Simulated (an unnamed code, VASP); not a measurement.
This is a calculation of HfO2 for the unnamed code.

The input input.yaml:

```yaml
crystal:
  lattice:
    - [0.0, 2.5575, 2.5575]
    - [2.5575, 0.0, 2.5575]
    - [2.5575, 2.5575, 0.0]
  atoms:
    - { symbol: Hf, position: [0.0, 0.0, 0.0] }
    - { symbol: O, position: [0.75, 0.75, 0.75] }
    - { symbol: O, position: [0.25, 0.25, 0.25] }
hamiltonian:
  xc:
    exchange: pbe
    correlation: pbe
    exx: { coeff: 0.25, omega: 0.15 }
  pseudopotentials: { kind: paw }
kpoints:
  mp_grid: { grid: [5, 5, 5] }
scf:
  occupations: { method: fermi_dirac, width: 0.05 }
output:
  forces: true
  stress: true
  eigenvalues: true
```

Potentials or basis: unnamed-code PAW.

Command:

```console
$ dft run input.yaml --threads 2 --pin off --max-ram 5632MiB --backend cpu --events-out ev --progress --plain --runs-dir out
```

Q: Translate it to VASP 6.6.1. Potentials there: VASP PAW PBE potentials, release 64 (Hf_pv, O).

A: As run (the cutoff follows the program's own potentials):

File POSCAR:

```
HfO2
1.0
    0.0000000000      2.5575000000      2.5575000000
    2.5575000000      0.0000000000      2.5575000000
    2.5575000000      2.5575000000      0.0000000000
Hf O
1 2
Direct
    0.0000000000      0.0000000000      0.0000000000
    0.7500000000      0.7500000000      0.7500000000
    0.2500000000      0.2500000000      0.2500000000
```

Contents of INCAR.step1:

```
SYSTEM = HfO2
PREC = Accurate
ENCUT = 520
EDIFF = 1E-5
ISMEAR = -1
SIGMA = 0.05
LREAL = .False.
LASPH = .True.
NELM = 60
ALGO = Normal
ISIF = 2
LWAVE = .True.
LCHARG = .False.
NBANDS = 18
GGA = PE
```

File INCAR.step2:

```
SYSTEM = HfO2
PREC = Accurate
ENCUT = 520
EDIFF = 1E-6
ISMEAR = -1
SIGMA = 0.05
LREAL = .False.
LASPH = .True.
NELM = 60
ALGO = Normal
ISIF = 2
LWAVE = .False.
LCHARG = .False.
GGA = PE
LHFCALC = .True.
AEXX = 0.25
HFSCREEN = 0.15
PRECFOCK = Normal
NBANDS = 18
ISTART = 1
```

KPOINTS

```
regular mesh
0
Gamma
  5 5 5
  0 0 0
```

Potentials or basis: VASP PAW PBE potentials, release 64 (Hf_pv, O).

Run with:

```sh
$ cat potpaw_PBE.64/Hf_pv/POTCAR potpaw_PBE.64/O/POTCAR > POTCAR
$ cp INCAR.step1 INCAR
$ mpirun -np 1 vasp_std > vasp.out
$ cp INCAR.step2 INCAR
$ mpirun -np 1 vasp_std > vasp.out
```

Both were run:

|  | VASP | unnamed code | unnamed code less VASP |
| --- | --- | --- | --- |
| gap on the k mesh at the Fermi level (eV) | 5.78 | 5.88 | +0.092 |
| least direct gap on the mesh (eV) | 6.09 | 6.15 | +0.056 |
| pressure (GPa) | -13.4 | -8.9 | +4.53 |

VASP's potentials were made for PBE, not for PBE-based screened hybrid. With one functional, cell and mesh, what is left measures potentials, basis and numerics. VASP's potentials hold 22 valence electrons a cell and the unnamed code's 38, so a difference there can come from the potentials and not from the codes.

The k mesh is coarse, so the values compare programs but aren't converged. Spin-orbit coupling is off throughout. Noted on the unnamed code's run: odd divisions of the mesh miss points on the zone boundary, where band edges often lie, so the gap on the mesh can be too wide.

Run times:

- unnamed code: 14 s of wall time on 2 threads of an Intel Xeon 6975P-C (Granite Rapids), started by `dft run input.yaml --threads 2 --pin off --max-ram 5632MiB --backend cpu --events-out ev --progress --plain --runs-dir out`.

Each run was timed once on a shared host, so it is rough. A time includes anything else that the run computed. The unnamed code was a development build. These times show the scale of the cost.
